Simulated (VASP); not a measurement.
# Zr3Cd2 (Pmmm) in VASP: single point with r2SCAN

Aim: the single point of Zr3Cd2 with r2SCAN.

All numbers are computed with VASP 6.6.1; they aren't measurements. Logs are shortened: lines on timing, memory, paths and dates and some standing lists are left out, and cuts for length are marked.

## (1) The cell of the first run

It takes space group Pmmm (No. 47, orthorhombic). The conventional cell has a = 5.321 Å, b = 6.546 Å, c = 7.891 Å, α = 90.00°, β = 90.00°, γ = 90.00°. Within 3.5 Å of Zr (site symmetry mmm) lie 2 Cd at 2.66 Å. Within 3.5 Å of Zr (site symmetry mmm) lie 2 Zr at 2.66 Å. Zr (site symmetry mmm) has 2 Zr at 2.66 Å within 3.5 Å. Within 4.3 Å of Cd (site symmetry mmm) lie 2 Cd at 3.27 Å and 4 Zr at 4.22 Å. Cd (site symmetry mmm) has 2 Zr at 2.66 Å and 2 Cd at 3.27 Å within 3.5 Å.

## (2) Single point, r2SCAN

File POSCAR:

```
Zr3Cd2
1.0
    7.8908630000      0.0000000000      0.0000000000
    0.0000000000      6.5456010000      0.0000000000
    0.0000000000      0.0000000000      5.3208110000
Zr Cd
3 2
Direct
    0.5000000000      0.0000000000      0.0000000000
    0.0000000000      0.0000000000      0.5000000000
    0.0000000000      0.0000000000      0.0000000000
    0.5000000000      0.5000000000      0.5000000000
    0.5000000000      0.0000000000      0.5000000000
```

File INCAR.step1:

```
SYSTEM = Zr3Cd2
PREC = Accurate
ENCUT = 550
ISMEAR = -1
SIGMA = 0.0309
LREAL = .FALSE.
LASPH = .TRUE.
NELM = 120
NBANDS = 38
GGA = PE
ALGO = Normal
EDIFF = 1E-5
LWAVE = .TRUE.
LCHARG = .FALSE.
GGA_COMPAT = .FALSE.
```

File INCAR.step2:

```
SYSTEM = Zr3Cd2
PREC = Accurate
ENCUT = 550
EDIFF = 1E-6
ISMEAR = -1
SIGMA = 0.0309
LREAL = .FALSE.
LASPH = .TRUE.
NELM = 120
ALGO = Normal
ISIF = 2
LWAVE = .FALSE.
LCHARG = .TRUE.
METAGGA = R2SCAN
LMIXTAU = .TRUE.
LELF = .TRUE.
LVHAR = .TRUE.
NBANDS = 38
ISTART = 1
GGA_COMPAT = .FALSE.
```

File KPOINTS:

```
regular mesh
0
G
  5 5 7
  0 0 0
```

Potentials or basis: VASP PAW PBE potentials, release 64 (Zr_sv, Cd).

The run is started by

```bash
> cat potpaw_PBE.64/Zr_sv/POTCAR potpaw_PBE.64/Cd/POTCAR > POTCAR
> cp INCAR.step1 INCAR
> mpirun -np 1 vasp_std > vasp.out
> cp INCAR.step2 INCAR
> mpirun -np 1 vasp_std > vasp.out
```

OUTCAR:

```text
SYSTEM = Zr3Cd2
   PREC = Accurate
   ENCUT = 550
   EDIFF = 1E-6
   ISMEAR = -1
   LREAL = .FALSE.
   LASPH = .TRUE.
   NELM = 120
   ISIF = 2
   METAGGA = R2SCAN
   ISTART = 1

 ion  position               nearest neighbor table
   1  0.500  0.000  0.000-   5 2.66   5 2.66
   2  0.000  0.000  0.500-   3 2.66   3 2.66
   3  0.000  0.000  0.000-   2 2.66   2 2.66
   4  0.500  0.500  0.500-   5 3.27   5 3.27
   5  0.500  0.000  0.500-   1 2.66   1 2.66   4 3.27   4 3.27

  LATTYP: Found a simple orthorhombic cell.
 ALAT       =     5.3208110000
 B/A-ratio  =     1.2301885934
 C/A-ratio  =     1.4830188481

  Lattice vectors:

 A1 = (   0.0000000000,   0.0000000000,  -5.3208110000)
 A2 = (   0.0000000000,   6.5456010000,   0.0000000000)
 A3 = (   7.8908630000,   0.0000000000,   0.0000000000)

Analysis of symmetry for initial positions (statically):
=====================================================================
 Subroutine PRICEL returns:
 Original cell was already a primitive cell.

 Routine SETGRP: Setting up the symmetry group for a
 simple orthorhombic supercell.

 Subroutine GETGRP returns: Found  8 space group operations
 (whereof  8 operations were pure point group operations)
 out of a pool of  8 trial point group operations.

The static configuration has the point symmetry D_2h.

Analysis of symmetry for dynamics (positions and initial velocities):
=====================================================================
 Subroutine PRICEL returns:
 Original cell was already a primitive cell.

 Routine SETGRP: Setting up the symmetry group for a
 simple orthorhombic supercell.

 Subroutine GETGRP returns: Found  8 space group operations
 (whereof  8 operations were pure point group operations)
 out of a pool of  8 trial point group operations.

The dynamic configuration has the point symmetry D_2h.

 Subroutine INISYM returns: Found  8 space group operations
 (whereof  8 operations are pure point group operations),
 and found     1 'primitive' translations

----------------------------------------------------------------------------------------

                                     Primitive cell

  volume of cell :     274.8222

  direct lattice vectors                    reciprocal lattice vectors
     7.890863000  0.000000000  0.000000000     0.126728851  0.000000000  0.000000000
     0.000000000  6.545601000  0.000000000     0.000000000  0.152774359  0.000000000
     0.000000000  0.000000000  5.320811000     0.000000000  0.000000000  0.187941274

  length of vectors
     7.890863000  6.545601000  5.320811000     0.126728851  0.152774359  0.187941274

  position of ions in fractional coordinates (direct lattice)
     0.500000000  0.000000000  0.000000000
     0.000000000  0.000000000  0.500000000
     0.000000000  0.000000000  0.000000000
     0.500000000  0.500000000  0.500000000
     0.500000000  0.000000000  0.500000000

  ion indices of the primitive-cell ions
   primitive index   ion index
                 1           1
                 2           2
                 3           3
                 4           4
                 5           5

----------------------------------------------------------------------------------------

 KPOINTS: regular mesh

Automatic generation of k-mesh.
 Grid dimensions read from file:
 generate k-points for:    5    5    7

 Generating k-lattice:

  Cartesian coordinates                     Fractional coordinates (reciprocal lattice)
     0.025345770  0.000000000  0.000000000     0.200000000  0.000000000  0.000000000
     0.000000000  0.030554872  0.000000000     0.000000000  0.200000000  0.000000000
     0.000000000  0.000000000  0.026848753     0.000000000  0.000000000  0.142857143

  Length of vectors
     0.025345770  0.030554872  0.026848753

  Shift w.r.t. Gamma in fractional coordinates (k-lattice)
     0.000000000  0.000000000  0.000000000

 Subroutine IBZKPT returns following result:
 ===========================================

 Found     36 irreducible k-points:

 Following reciprocal coordinates:
            Coordinates               Weight
  0.000000  0.000000  0.000000      1.000000
  0.200000  0.000000  0.000000      2.000000
  0.400000  0.000000  0.000000      2.000000
  0.000000  0.200000  0.000000      2.000000
  0.200000  0.200000  0.000000      4.000000
  0.400000  0.200000  0.000000      4.000000
[... 16 lines left out ...]
  0.200000  0.200000  0.285714      8.000000
  0.400000  0.200000  0.285714      8.000000
 [... further k-points ...]
   k-points           NKPTS =     36   k-points in BZ     NKDIM =     36   number of bands    NBANDS=     38
   number of dos      NEDOS =    301   number of ions     NIONS =      5
   total plane-waves  NPLWV = 126000
   dimension x,y,z NGX =    60 NGY =   50 NGZ =   42
   dimension x,y,z NGXF=   120 NGYF=  100 NGZF=   84
   ions per type =               3   2
   NGX,Y,Z   is equivalent  to a cutoff of  12.64, 12.70, 13.12 a.u.
   NGXF,Y,Z  is equivalent  to a cutoff of  25.28, 25.40, 26.25 a.u.
 SYSTEM =  Zr3Cd2
   PREC   = accura    normal or accurate (medium, high low for compatibility)
   ISTART =      1    job   : 0-new  1-cont  2-samecut
   ICHARG =      0    charge: 1-file 2-atom 10-const
   ISPIN  =      1    spin polarized calculation?
   LNONCOLLINEAR =      F non collinear calculations
   LSORBIT =      F    spin-orbit coupling
   LASPH  =      T    aspherical Exc in radial PAW
   ENCUT  =  550.0 eV  40.42 Ry    6.36 a.u.  15.09 12.52 10.17*2*pi/ulx,y,z
   NELM   =    120;   NELMIN=  2; NELMDL=  0     # of ELM steps
   EDIFF  = 0.1E-05   stopping-criterion for ELM
   LREAL  =      F    real-space projection
   EDIFFG = 0.1E-04   stopping-criterion for IOM
   NSW    =      0    number of steps for IOM
   IBRION =     -1    ionic relax: 0-MD 1-quasi-New 2-CG
   NFREE  =      0    steps in history (QN), initial steepest desc. (CG)
   ISIF   =      2    stress and relaxation
   ISYM   =      2    0-nonsym 1-usesym 2-fastsym
   POTIM  = 0.5000    time-step for ionic-motion
   TEBEG  =    0.0;   TEEND  =   0.0 temperature during run
   PSTRESS=    0.0 pullay stress
   NELECT =      60.0000    total number of electrons
   NUPDOWN=      -1.0000    fix difference up-down
   EMIN   =  10.00;   EMAX   =-10.00  energy-range for DOS
   EFERMI =   0.00;   METHOD = LEGACY
   ISMEAR =    -1;   SIGMA  =   0.03  broadening in eV -4-tet -1-fermi 0-gaus
   EFERMI_NEDOS =   21; number of points for ismear=-14 and -15
   IALGO  =     38    algorithm
   IMIX   =      4    mixing-type and parameters
     AMIX     =   0.40;   BMIX     =  1.00
     AMIX_MAG =   1.60;   BMIX_MAG =  1.00
  volume/ion in A,a.u.               =      54.96       370.92
  Fermi-wavevector in a.u.,A,eV,Ry     =   0.985768  1.862831 13.221300  0.971738
  Thomas-Fermi vector in A             =   2.117099
   LORBIT       =      0    0 simple, 1 ext, 2 COOP (PROOUT), +10 PAW based schemes
   METAGGA = R2SCAN    functional components
   LHFCALC =     F    Hartree Fock is set to
   AEXX    =    0.0000 exact exchange contribution
   IVDW    =     0    specifies the selected vdW correction
   LEPSILON=     F    determine dielectric tensor
   LRPA    =     F    only Hartree local field effects (RPA)
 non-spin polarized calculation
  energy-cutoff  :      550.00
  volume of cell :      274.82
 maximum number of plane-waves:      8098
   NGX = 31   NGY = 25   NGZ = 21

 number of electron      60.0000010 magnetization

 Free energy of the ion-electron system (eV)
  ---------------------------------------------------
  ext. energy  EPLUGINS =         0.00000000
  ---------------------------------------------------
  free energy    TOTEN  =       -97.39387620 eV

  energy without entropy =      -97.36422555  energy(sigma->0) =      -97.37905088

 E-fermi :   0.7531     XC(G=0):  -7.3154

 val. band max:        0.7507250500   @ k =   0.2000   0.0000   0.1429
 cond. band min:       0.7536021917   @ k =   0.0000   0.0000   0.0000
 fundamental gap:      0.0028771417
 Fermi energy:         0.7530538541

 k-point     1 :       0.0000    0.0000    0.0000
  band No.  band energies     occupation
      1     -51.1174      2.00000
      2     -50.4664      2.00000
      3     -50.1026      2.00000
      4     -28.7178      2.00000
      5     -28.5852      2.00000
      6     -28.2807      2.00000
[... 30 lines left out ...]
     37       2.2782      0.00000
     38       2.6669      0.00000

 k-point     2 :       0.2000    0.0000    0.0000
  band No.  band energies     occupation
      1     -51.1174      2.00000
      2     -50.4664      2.00000
      3     -50.1026      2.00000
      4     -28.7178      2.00000
      5     -28.5852      2.00000
      6     -28.2807      2.00000
[... 30 lines left out ...]
     37       2.4846      0.00000
     38       2.8103      0.00000

 k-point     3 :       0.4000    0.0000    0.0000
  band No.  band energies     occupation
      1     -51.1174      2.00000
      2     -50.4664      2.00000
      3     -50.1026      2.00000
      4     -28.7178      2.00000
      5     -28.5852      2.00000
      6     -28.2807      2.00000
[... 30 lines left out ...]
     37       2.6657      0.00000
     38       2.7876      0.00000

 k-point     4 :       0.0000    0.2000    0.0000
  band No.  band energies     occupation
      1     -51.1174      2.00000
      2     -50.4664      2.00000
      3     -50.1026      2.00000
      4     -28.7178      2.00000
      5     -28.5852      2.00000
      6     -28.2807      2.00000
[... 30 lines left out ...]
     37       2.4870      0.00000
     38       2.7081      0.00000
[... 703 lines left out ...]
      4     -28.7183      2.00000
      5     -28.3014      2.00000
      6     -28.2621      2.00000
[... 30 lines left out ...]
     37       2.2370      0.00000
     38       2.3104      0.00000

 k-point    23 :       0.2000    0.2000    0.2857
  band No.  band energies     occupation
      1     -51.1166      2.00000
      2     -50.4004      2.00000
      3     -50.1734      2.00000
      4     -28.7183      2.00000
      5     -28.3014      2.00000
      6     -28.2616      2.00000
[... 30 lines left out ...]
     37       2.0887      0.00000
     38       2.3126      0.00000

 k-point    24 :       0.4000    0.2000    0.2857
  band No.  band energies     occupation
      1     -51.1166      2.00000
      2     -50.4004      2.00000
      3     -50.1734      2.00000
      4     -28.7183      2.00000
      5     -28.3014      2.00000
      6     -28.2609      2.00000
[... 30 lines left out ...]
     37       2.2170      0.00000
     38       2.3009      0.00000

 [... further k-points ...]

------------------------ aborting loop because EDIFF is reached ----------------------------------------

  FORCE on cell =-STRESS in cart. coord.  units (eV):
  Direction    XX          YY          ZZ          XY          YZ          ZX
  --------------------------------------------------------------------------------------
  -------------------------------------------------------------------------------------
  Total      -13.6846112     -6.3445715      1.0391416      0.0000000      0.0000000      0.0000000
  in kB      -79.7794761    -36.9880143      6.0580586      0.0000000      0.0000000      0.0000000
  external PRESSURE =     -36.9031440 kB  Pullay stress =       0.0000000 kB

 VOLUME and BASIS-vectors are now :
 -----------------------------------------------------------------------------
  energy-cutoff  :      550.00
  volume of cell :      274.82
      direct lattice vectors                 reciprocal lattice vectors
     7.890863000  0.000000000  0.000000000     0.126728851  0.000000000  0.000000000
     0.000000000  6.545601000  0.000000000     0.000000000  0.152774359  0.000000000
     0.000000000  0.000000000  5.320811000     0.000000000  0.000000000  0.187941274

 POSITION                                       TOTAL-FORCE (eV/Angst)
 -----------------------------------------------------------------------------------
      3.94543      0.00000      0.00000         0.000000      0.000000      0.000000
      0.00000      0.00000      2.66041         0.000000      0.000000      0.000000
      0.00000      0.00000      0.00000         0.000000      0.000000      0.000000
      3.94543      3.27280      2.66041         0.000000      0.000000      0.000000
      3.94543      0.00000      2.66041         0.000000      0.000000      0.000000
 -----------------------------------------------------------------------------------
    total drift:                                0.000000     -0.000000     -0.000000

  FREE ENERGIE OF THE ION-ELECTRON SYSTEM (eV)
  ---------------------------------------------------
  free  energy   TOTEN  =       -97.3938761971 eV

  energy  without entropy=      -97.3642255549  energy(sigma->0) =      -97.37905088
```

Run time: 61 min. Hardware: 1 thread of AMD EPYC 7R43 (Zen 3), shared host; peak memory 0.53 GiB.

Results:

* Free energy: -97.3939 eV
* Pressure: -3.7 GPa
* Band gap on the k mesh: zero (bands 30 and 31 overlap by 0.39 eV)

Stress tensor (GPa, compression positive):
```
-7.98  0.00  0.00
 0.00 -3.70  0.00
 0.00  0.00  0.61
```

Levels at points of the mesh, in eV from the Fermi level:
```csv
k point,band 26,band 27,band 28,band 29,band 30,band 31,band 32,band 33,band 34,band 35
"(0.00, 0.00, 0.00)",-1.45,-1.35,-1.01,-0.46,-0.15,-0.11,0.00,0.87,1.12,1.25
```

Caveat: the stress differs along the axes, from -8 to 1 GPa; the PAW data sets were made with another functional, which shifts forces and pressure a little.
